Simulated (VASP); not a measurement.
Wanted: the native input for a VASP 6.6.1 run.

```
Task                   : single point
Functional             : PBE
Potentials or basis    : VASP PAW PBE potentials, release 64 (Sc_sv, Si, S)
Cutoff                 : 500 eV
k mesh                 : 3 × 3 × 3
Occupations            : gaussian, width 0.2 eV
Spin                   : no spin polarisation
Dipole correction      : no
Further INCAR settings : ALGO = Normal; EDIFF = 1e-06; NBANDS = 39
```

The structure of Sc4SiS2 lies in POSCAR:

```
Sc4SiS2
1.0
    3.4457121613      1.9893828439      4.0137153396
   -3.4457121613      1.9893828439      4.0137153396
    0.0000000000     -3.9787656878      4.0137153396
Sc Si S
4 1 2
Direct
    0.5000000000      0.5000000000      0.0000000000
    0.0000000000      0.5000000000      0.5000000000
    0.5000000000      0.0000000000      0.5000000000
    0.0000000000      0.0000000000      0.0000000000
    0.5000000000      0.5000000000      0.5000000000
    0.2031504313      0.2031504313      0.2031504313
    0.7968495687      0.7968495687      0.7968495687
```

The cell was generated, and may not be a known phase.

The input as run:

INCAR

```
ALGO = Normal ; EDIFF = 1E-6
ENCUT = 500 ; GGA = PE
GGA_COMPAT = F ; ISIF = 2
ISMEAR = 0 ; LASPH = T
LCHARG = F ; LREAL = F
LWAVE = F ; NBANDS = 39
NELM = 120 ; PREC = Accurate
SIGMA = 0.2
```

KPOINTS

```
k-points
0
Gamma
  3 3 3
```

Potentials or basis: VASP PAW PBE potentials, release 64 (Sc_sv, Si, S).

Command:

```sh
$ cat potpaw_PBE.64/Sc_sv/POTCAR potpaw_PBE.64/Si/POTCAR potpaw_PBE.64/S/POTCAR > POTCAR
$ mpirun -np 1 vasp_std > vasp.out
```

Results of the run:

- Pressure: 0.0 GPa
- Largest force: 0.030 eV/Å
- Band gap on the k mesh: zero (bands 30 and 31 overlap by 0.39 eV)

Caveat: the k points lie up to 0.39 Å⁻¹ apart.

Wall time 68 s on 1 thread of Intel(R) Xeon(R) Processor (Emerald Rapids), on a shared host, peak memory 0.26 GiB.
